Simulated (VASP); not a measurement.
Here is a VASP 6.6.1 calculation.

INCAR

```
  PREC = Accurate
  ENCUT = 400
  EDIFF = 1E-6
  ISMEAR = 0
  SIGMA = 0.04
  LREAL = F
  LASPH = T
  NELM = 120
  ALGO = Normal
  ISIF = 2
  LWAVE = F
  LCHARG = T
  LDIPOL = T
  IDIPOL = 3
  DIPOL = 0.5 0.5 0.421
  GGA = PS
  IVDW = 13
  LELF = T
  LVHAR = T
  LVACPOTAV = T
  NBANDS = 43
  GGA_COMPAT = F
  NELMDL = -8
```

File KPOINTS:

```
Automatic mesh
0
Gamma
  6 6 1
```

Contents of POSCAR:

```
PtSe2
1.0
    5.6293919388      3.2501309512      0.0000000000
   -5.6293919388      3.2501309512      0.0000000000
    0.0000000000      0.0000000000     20.8200000000
Se Pt
6 3
Direct
    0.3333330000      0.3333330000      0.3601312080
    0.6668444057      1.0010159506      0.3601309226
   -0.0008369846      0.6668442746      0.3601305720
    0.3328489108      0.9996063038      0.4811703316
    0.6659180478      0.6673311140      0.4811714013
    0.0005750742      0.3342556290      0.4811703908
   -0.0002201424      0.0003966342      0.4207590948
    0.3331141187      0.6670646810      0.4204864700
    0.6664476182      0.3337315529      0.4208965371
```

Potentials or basis: VASP PAW PBE potentials, release 64 (Se, Pt).

Run with:

```console
$ cat potpaw_PBE.64/Se/POTCAR potpaw_PBE.64/Pt/POTCAR > POTCAR
$ mpirun -np 1 vasp_std > vasp.out
```

Problem. What does it give for the largest force?

Solution. 0.055 eV/Å.

Problem. Estimate the band gap on the k mesh.

Solution. 1.40 eV.

Forces on the atoms (eV/Å):
```
Se  -0.005  0.000 -0.029
Se   0.002 -0.004 -0.029
Se   0.002  0.004 -0.029
Se  -0.012  0.014  0.052
Se   0.018  0.004  0.052
Se  -0.006 -0.017  0.052
Pt   0.000  0.000 -0.025
Pt   0.000  0.000 -0.012
Pt   0.000  0.000 -0.029
```

Caveat: the PAW data sets were made with another functional, which shifts forces and pressure a little; spin-orbit coupling is left out, which moves the levels of the heavy elements.

The PBEsol+D4 single point behind this (9 atoms in its input) took 5.5 min (wall time) on one MPI rank of AMD EPYC 9R14 (Zen 4). The host was shared with other jobs.
